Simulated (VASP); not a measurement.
# Ca2I (Fm-3m) in VASP: further runs

The runs below take Ca2I through single point, relaxation of cell and atoms, with PBE.

Everything below comes from runs of VASP 6.6.1. Logs are shortened: lines on timing, memory, paths and dates and some standing lists are left out, and cuts for length are marked.

## 1. The cell of the first run

Symmetry: Fm-3m, No. 225, cubic system. The conventional cell has a = 7.290 Å, b = 7.290 Å, c = 7.290 Å, α = 90.00°, β = 90.00°, γ = 90.00°. Ca (site symmetry -43m) has 4 I at 3.16 Å and 6 Ca at 3.64 Å within 4.2 Å. I (site symmetry m-3m) has 8 Ca at 3.16 Å within 4.2 Å.

## 2. Single point, PBE

INCAR reads:

```
SYSTEM = Ca2I
ALGO = Normal ; EDIFF = 1E-6
ENCUT = 520 ; GGA = PE
ISIF = 2 ; ISMEAR = 0
LASPH = .True. ; LCHARG = .False.
LREAL = .False. ; LWAVE = .False.
NBANDS = 20 ; NELM = 100
PREC = Accurate ; SIGMA = 0.1
```

KPOINTS reads:

```
k-points
0
Gamma
  4 4 4
  0 0 0
```

POSCAR reads:

```
Ca2I
1.0
    0.0000000000      3.6448728405      3.6448728405
    3.6448728405      0.0000000000      3.6448728405
    3.6448728405      3.6448728405      0.0000000000
Ca I
2 1
Direct
    0.2500000000      0.2500000000      0.2500000000
    0.7500000000      0.7500000000      0.7500000000
    0.0000000000      0.0000000000      0.0000000000
```

Potentials or basis: VASP PAW PBE potentials, release 64 (Ca_sv, I).

The run is started by

```console
$ cat potpaw_PBE.64/Ca_sv/POTCAR potpaw_PBE.64/I/POTCAR > POTCAR
$ mpirun -np 1 vasp_std > vasp.out
```

OUTCAR:

```text
SYSTEM = Ca2I
   EDIFF = 1E-6
   ENCUT = 520
   GGA = PE
   ISIF = 2
   ISMEAR = 0
   LASPH = .True.
   LREAL = .False.
   NELM = 100
   PREC = Accurate

 ion  position               nearest neighbor table
   1  0.250  0.250  0.250-   3 3.16   3 3.16   3 3.16   3 3.16
   2  0.750  0.750  0.750-   3 3.16   3 3.16   3 3.16   3 3.16
   3  0.000  0.000  0.000-   2 3.16   2 3.16   2 3.16   1 3.16   2 3.16   1 3.16   1 3.16   1 3.16

  LATTYP: Found a face centered cubic cell.
 ALAT       =     7.2897456810

  Lattice vectors:

 A1 = (   0.0000000000,   3.6448728405,   3.6448728405)
 A2 = (   3.6448728405,   0.0000000000,   3.6448728405)
 A3 = (   3.6448728405,   3.6448728405,   0.0000000000)

Analysis of symmetry for initial positions (statically):
=====================================================================
 Subroutine PRICEL returns:
 Original cell was already a primitive cell.

 Routine SETGRP: Setting up the symmetry group for a
 face centered cubic supercell.

 Subroutine GETGRP returns: Found 48 space group operations
 (whereof 48 operations were pure point group operations)
 out of a pool of 48 trial point group operations.

The static configuration has the point symmetry O_h .

Analysis of symmetry for dynamics (positions and initial velocities):
=====================================================================
 Subroutine PRICEL returns:
 Original cell was already a primitive cell.

 Routine SETGRP: Setting up the symmetry group for a
 face centered cubic supercell.

 Subroutine GETGRP returns: Found 48 space group operations
 (whereof 48 operations were pure point group operations)
 out of a pool of 48 trial point group operations.

The dynamic configuration has the point symmetry O_h .

 Subroutine INISYM returns: Found 48 space group operations
 (whereof 48 operations are pure point group operations),
 and found     1 'primitive' translations

----------------------------------------------------------------------------------------

                                     Primitive cell

  volume of cell :      96.8450

  direct lattice vectors                    reciprocal lattice vectors
     0.000000000  3.644872841  3.644872841    -0.137178997  0.137178997  0.137178997
     3.644872841  0.000000000  3.644872841     0.137178997 -0.137178997  0.137178997
     3.644872841  3.644872841  0.000000000     0.137178997  0.137178997 -0.137178997

  length of vectors
     5.154628604  5.154628604  5.154628604     0.237600992  0.237600992  0.237600992

  position of ions in fractional coordinates (direct lattice)
     0.250000000  0.250000000  0.250000000
     0.750000000  0.750000000  0.750000000
     0.000000000  0.000000000  0.000000000

  ion indices of the primitive-cell ions
   primitive index   ion index
                 1           1
                 2           2
                 3           3

----------------------------------------------------------------------------------------

 KPOINTS: k-points

Automatic generation of k-mesh.
 Grid dimensions read from file:
 generate k-points for:    4    4    4

 Generating k-lattice:

  Cartesian coordinates                     Fractional coordinates (reciprocal lattice)
    -0.034294749  0.034294749  0.034294749     0.250000000  0.000000000  0.000000000
     0.034294749 -0.034294749  0.034294749     0.000000000  0.250000000  0.000000000
     0.034294749  0.034294749 -0.034294749     0.000000000  0.000000000  0.250000000

  Length of vectors
     0.059400248  0.059400248  0.059400248

  Shift w.r.t. Gamma in fractional coordinates (k-lattice)
     0.000000000  0.000000000  0.000000000

 Subroutine IBZKPT returns following result:
 ===========================================

 Found      8 irreducible k-points:

 Following reciprocal coordinates:
            Coordinates               Weight
  0.000000  0.000000  0.000000      1.000000
  0.250000  0.000000  0.000000      8.000000
  0.500000  0.000000  0.000000      4.000000
  0.250000  0.250000  0.000000      6.000000
  0.500000  0.250000  0.000000     24.000000
 -0.250000  0.250000  0.000000     12.000000
  0.500000  0.500000  0.000000      3.000000
 -0.250000  0.500000  0.250000      6.000000
   k-points           NKPTS =      8   k-points in BZ     NKDIM =      8   number of bands    NBANDS=     20
   number of dos      NEDOS =    301   number of ions     NIONS =      3
   total plane-waves  NPLWV =  64000
   dimension x,y,z NGX =    40 NGY =   40 NGZ =   40
   dimension x,y,z NGXF=    80 NGYF=   80 NGZF=   80
   ions per type =               2   1
   NGX,Y,Z   is equivalent  to a cutoff of  12.90, 12.90, 12.90 a.u.
   NGXF,Y,Z  is equivalent  to a cutoff of  25.80, 25.80, 25.80 a.u.
 SYSTEM =  Ca2I
   PREC   = accura    normal or accurate (medium, high low for compatibility)
   ISTART =      0    job   : 0-new  1-cont  2-samecut
   ICHARG =      2    charge: 1-file 2-atom 10-const
   ISPIN  =      1    spin polarized calculation?
   LNONCOLLINEAR =      F non collinear calculations
   LSORBIT =      F    spin-orbit coupling
   LASPH  =      T    aspherical Exc in radial PAW
   ENCUT  =  520.0 eV  38.22 Ry    6.18 a.u.   9.58  9.58  9.58*2*pi/ulx,y,z
   NELM   =    100;   NELMIN=  2; NELMDL= -5     # of ELM steps
   EDIFF  = 0.1E-05   stopping-criterion for ELM
   LREAL  =      F    real-space projection
   EDIFFG = 0.1E-04   stopping-criterion for IOM
   NSW    =      0    number of steps for IOM
   IBRION =     -1    ionic relax: 0-MD 1-quasi-New 2-CG
   NFREE  =      0    steps in history (QN), initial steepest desc. (CG)
   ISIF   =      2    stress and relaxation
   ISYM   =      2    0-nonsym 1-usesym 2-fastsym
   POTIM  = 0.5000    time-step for ionic-motion
   TEBEG  =    0.0;   TEEND  =   0.0 temperature during run
   PSTRESS=    0.0 pullay stress
   NELECT =      27.0000    total number of electrons
   NUPDOWN=      -1.0000    fix difference up-down
   EMIN   =  10.00;   EMAX   =-10.00  energy-range for DOS
   EFERMI =   0.00;   METHOD = LEGACY
   ISMEAR =     0;   SIGMA  =   0.10  broadening in eV -4-tet -1-fermi 0-gaus
   EFERMI_NEDOS =   21; number of points for ismear=-14 and -15
   IALGO  =     38    algorithm
   IMIX   =      4    mixing-type and parameters
     AMIX     =   0.40;   BMIX     =  1.00
     AMIX_MAG =   1.60;   BMIX_MAG =  1.00
  volume/ion in A,a.u.               =      32.28       217.85
  Fermi-wavevector in a.u.,A,eV,Ry     =   1.069474  2.021013 15.562009  1.143775
  Thomas-Fermi vector in A             =   2.205155
   LORBIT       =      0    0 simple, 1 ext, 2 COOP (PROOUT), +10 PAW based schemes
   GGA     = PE    functional components
   LHFCALC =     F    Hartree Fock is set to
   AEXX    =    0.0000 exact exchange contribution
   IVDW    =     0    specifies the selected vdW correction
   LEPSILON=     F    determine dielectric tensor
   LRPA    =     F    only Hartree local field effects (RPA)
 non-spin polarized calculation
 Gauss-broadening in eV      SIGMA  =   0.10
  energy-cutoff  :      520.00
  volume of cell :       96.84
 maximum number of plane-waves:      2637
 NGX is ok and might be reduce to    40

 number of electron      27.0000004 magnetization

 Free energy of the ion-electron system (eV)
  ---------------------------------------------------
  ext. energy  EPLUGINS =         0.00000000
  ---------------------------------------------------
  free energy    TOTEN  =        -5.78277919 eV

  energy without entropy =       -5.73691649  energy(sigma->0) =       -5.75984784

 E-fermi :   5.3476     XC(G=0):  -8.7791

 val. band max:        5.3457314748   @ k =   0.5000   0.2500   0.0000
 cond. band min:       5.3579254939   @ k =   0.2500   0.0000   0.0000
 fundamental gap:      0.0121940191
 Fermi energy:         5.3476333363

 k-point     1 :       0.0000    0.0000    0.0000
  band No.  band energies     occupation
      1     -36.8370      2.00000
      2     -36.7995      2.00000
      3     -17.9413      2.00000
      4     -17.9413      2.00000
      5     -17.9413      2.00000
      6     -17.8196      2.00000
      7     -17.8196      2.00000
      8     -17.8196      2.00000
      9     -10.3800      2.00000
     10      -0.5344      2.00000
     11      -0.5344      2.00000
     12      -0.5344      2.00000
     13       3.2346      2.00000
     14       5.1852      1.97835
     15       5.1852      1.97835
     16       7.5671      0.00000
     17       7.5671      0.00000
     18       7.5671      0.00000
     19       7.9674      0.00000
     20       7.9674      0.00000

 k-point     2 :       0.2500    0.0000    0.0000
  band No.  band energies     occupation
      1     -36.8314      2.00000
      2     -36.8048      2.00000
      3     -17.9317      2.00000
      4     -17.9249      2.00000
      5     -17.9249      2.00000
      6     -17.8490      2.00000
      7     -17.8387      2.00000
      8     -17.8387      2.00000
      9     -10.3007      2.00000
     10      -0.9342      2.00000
     11      -0.4971      2.00000
     12      -0.4971      2.00000
     13       4.3223      2.00000
     14       5.3579      0.88427
     15       5.3579      0.88427
     16       6.8649      0.00000
     17       6.9811      0.00000
     18       7.1085      0.00000
     19       7.1085      0.00000
     20       7.8853      0.00000

 k-point     3 :       0.5000    0.0000    0.0000
  band No.  band energies     occupation
      1     -36.8179      2.00000
      2     -36.8179      2.00000
      3     -17.9122      2.00000
      4     -17.8881      2.00000
      5     -17.8866      2.00000
      6     -17.8866      2.00000
      7     -17.8797      2.00000
      8     -17.8797      2.00000
      9     -10.2214      2.00000
     10      -1.2048      2.00000
     11      -0.4604      2.00000
     12      -0.4604      2.00000
     13       5.1048      1.99941
     14       5.6750      0.00000
     15       5.6750      0.00000
     16       5.7017      0.00000
     17       6.9623      0.00000
     18       6.9623      0.00000
     19       7.1232      0.00000
     20       7.1232      0.00000

 k-point     4 :       0.2500    0.2500    0.0000
  band No.  band energies     occupation
      1     -36.8305      2.00000
      2     -36.8055      2.00000
      3     -17.9553      2.00000
      4     -17.9553      2.00000
      5     -17.9184      2.00000
      6     -17.8647      2.00000
      7     -17.8104      2.00000
      8     -17.8104      2.00000
      9     -10.2754      2.00000
     10      -1.0241      2.00000
     11      -0.4935      2.00000
     12      -0.4935      2.00000
     13       4.4725      2.00000
     14       5.2677      1.74175
     15       5.5530      0.00368
     16       5.8700      0.00000
     17       7.1569      0.00000
     18       7.1569      0.00000
     19       7.7431      0.00000
     20       8.0577      0.00000

 k-point     5 :       0.5000    0.2500    0.0000
  band No.  band energies     occupation
      1     -36.8222      2.00000
      2     -36.8134      2.00000
      3     -17.9788      2.00000
      4     -17.9468      2.00000
      5     -17.9436      2.00000
      6     -17.8291      2.00000
      7     -17.8248      2.00000
      8     -17.8145      2.00000
      9     -10.1978      2.00000
     10      -1.1231      2.00000
     11      -0.6470      2.00000
     12      -0.4594      2.00000
     13       4.4766      2.00000
     14       5.3457      1.02146
     15       5.9298      0.00000
     16       6.1439      0.00000
     17       6.8420      0.00000
     18       7.2606      0.00000
     19       7.4724      0.00000
     20       7.8046      0.00000

 k-point     6 :      -0.2500    0.2500    0.0000
  band No.  band energies     occupation
      1     -36.8241      2.00000
      2     -36.8116      2.00000
      3     -17.9757      2.00000
      4     -17.9078      2.00000
      5     -17.8946      2.00000
      6     -17.8792      2.00000
      7     -17.8716      2.00000
      8     -17.8021      2.00000
      9     -10.2230      2.00000
     10      -1.0092      2.00000
     11      -0.7066      2.00000
     12      -0.4625      2.00000
     13       4.8554      2.00000
     14       5.4070      0.40110
     15       5.7073      0.00000
     16       6.2694      0.00000
     17       6.5115      0.00000
     18       6.8387      0.00000
     19       7.6648      0.00000
     20       7.8034      0.00000

 k-point     7 :       0.5000    0.5000    0.0000
  band No.  band energies     occupation
      1     -36.8240      2.00000
      2     -36.8115      2.00000
      3     -18.0145      2.00000
      4     -17.9691      2.00000
      5     -17.9691      2.00000
      6     -17.8012      2.00000
      7     -17.8012      2.00000
      8     -17.7869      2.00000
      9     -10.1733      2.00000
     10      -1.3202      2.00000
     11      -0.4576      2.00000
     12      -0.4576      2.00000
     13       3.9756      2.00000
     14       4.7932      2.00000
     15       6.0385      0.00000
     16       7.3214      0.00000
     17       7.3214      0.00000
     18       7.3809      0.00000
     19       7.3809      0.00000
     20       7.6369      0.00000

 k-point     8 :      -0.2500    0.5000    0.2500
  band No.  band energies     occupation
      1     -36.8177      2.00000
      2     -36.8177      2.00000
      3     -18.0046      2.00000
      4     -17.9792      2.00000
      5     -17.8860      2.00000
      6     -17.8860      2.00000
      7     -17.7948      2.00000
      8     -17.7933      2.00000
      9     -10.1729      2.00000
     10      -0.9190      2.00000
     11      -0.9190      2.00000
     12      -0.4775      2.00000
     13       4.2551      2.00000
     14       5.5350      0.00805
     15       5.5350      0.00805
     16       6.7060      0.00000
     17       6.9755      0.00000
     18       6.9755      0.00000
     19       7.6032      0.00000
     20       8.3556      0.00000

------------------------ aborting loop because EDIFF is reached ----------------------------------------

  FORCE on cell =-STRESS in cart. coord.  units (eV):
  Direction    XX          YY          ZZ          XY          YZ          ZX
  --------------------------------------------------------------------------------------
  -------------------------------------------------------------------------------------
  Total        2.7592192      2.7592192      2.7592192      0.0000000      0.0000000     -0.0000000
  in kB       45.6477781     45.6477781     45.6477781      0.0000000      0.0000000     -0.0000000
  external PRESSURE =      45.6477781 kB  Pullay stress =       0.0000000 kB

 VOLUME and BASIS-vectors are now :
 -----------------------------------------------------------------------------
  energy-cutoff  :      520.00
  volume of cell :       96.84
      direct lattice vectors                 reciprocal lattice vectors
     0.000000000  3.644872841  3.644872841    -0.137178997  0.137178997  0.137178997
     3.644872841  0.000000000  3.644872841     0.137178997 -0.137178997  0.137178997
     3.644872841  3.644872841  0.000000000     0.137178997  0.137178997 -0.137178997

 POSITION                                       TOTAL-FORCE (eV/Angst)
 -----------------------------------------------------------------------------------
      1.82244      1.82244      1.82244         0.000000      0.000000      0.000000
      5.46731      5.46731      5.46731        -0.000000     -0.000000     -0.000000
      0.00000      0.00000      0.00000         0.000000      0.000000      0.000000
 -----------------------------------------------------------------------------------
    total drift:                                0.000000     -0.000000      0.000000

  FREE ENERGIE OF THE ION-ELECTRON SYSTEM (eV)
  ---------------------------------------------------
  free  energy   TOTEN  =        -5.7827791905 eV

  energy  without entropy=       -5.7369164862  energy(sigma->0) =       -5.75984784
```

Wall time 13 s (1 thread of Intel Xeon Platinum 8488C (Sapphire Rapids), shared host); peak memory 0.23 GiB.

What came out:

```yaml
Free_energy: -5.7828 eV
Pressure: 4.6 GPa
Band_gap_on_the_k_mesh: zero (an odd number of electrons rules out a gap without spin polarisation)
```

Levels at points of the mesh, in eV from the Fermi level:
| k point | band 11 | band 12 | band 13 | band 14 | band 15 | band 16 |
| --- | --- | --- | --- | --- | --- | --- |
| (0.00, 0.00, 0.00) | -5.88 | -5.88 | -2.11 | -0.16 | -0.16 | 2.22 |
| (0.50, 0.00, 0.00) | -5.81 | -5.81 | -0.24 | 0.33 | 0.33 | 0.35 |
| (0.50, 0.50, 0.00) | -5.81 | -5.81 | -1.37 | -0.55 | 0.69 | 1.97 |

Caveat: the k points lie up to 0.37 Å⁻¹ apart, too coarse for converged energies and pressures of a metal; spin-orbit coupling is left out, which moves the levels of the heavy elements.

## 3. Single point, PBE

This run uses another cell than the first one, of 39.39 Å³/atom.

INCAR reads:

```
SYSTEM = Ca2I
PREC = Accurate
ENCUT = 520
EDIFF = 1E-6
ISMEAR = 0
SIGMA = 0.1
LREAL = .False.
LASPH = .True.
NELM = 60
ALGO = Normal
ISIF = 2
LWAVE = .False.
LCHARG = .False.
GGA = PE
NBANDS = 20
```

KPOINTS reads:

```
regular mesh
0
Gamma
  4 4 4
  0 0 0
```

POSCAR reads:

```
Ca2I
1.0
    0.0000000000      3.8949057115      3.8949057115
    3.8949057115      0.0000000000      3.8949057115
    3.8949057115      3.8949057115      0.0000000000
Ca I
2 1
Direct
    0.2500000000      0.2500000000      0.2500000000
    0.7500000000      0.7500000000      0.7500000000
    0.0000000000      0.0000000000      0.0000000000
```

Potentials or basis: VASP PAW PBE potentials, release 64 (Ca_sv, I).

The run is started by

```console
$ cat potpaw_PBE.64/Ca_sv/POTCAR potpaw_PBE.64/I/POTCAR > POTCAR
$ mpirun -np 1 vasp_std > vasp.out
```

Run time: 16 s. Hardware: 1 thread of Intel Xeon Platinum 8488C (Sapphire Rapids), shared host; peak memory 0.25 GiB.

The run converged. Its results:

```yaml
Free_energy: -6.0755 eV
Pressure: 0.3 GPa
Band_gap_on_the_k_mesh: zero (an odd number of electrons rules out a gap without spin polarisation)
```

Levels at points of the mesh, in eV from the Fermi level:
```csv
k point,band 10,band 11,band 12,band 13,band 14,band 15,band 16,band 17
"(0.00, 0.00, 0.00)",-5.26,-5.26,-5.26,-2.28,0.13,0.13,1.92,1.92
"(0.50, 0.00, 0.00)",-5.88,-5.24,-5.24,-0.56,0.36,0.46,0.46,1.57
"(0.50, 0.50, 0.00)",-5.94,-5.29,-5.29,-0.97,-0.45,0.79,1.56,1.85
```

Caveat: spin-orbit coupling is left out, which moves the levels of the heavy elements.

(Part 1 of 2 ends here.)

The gap in the log of VASP goes by the Fermi energy; the results here count the filled bands.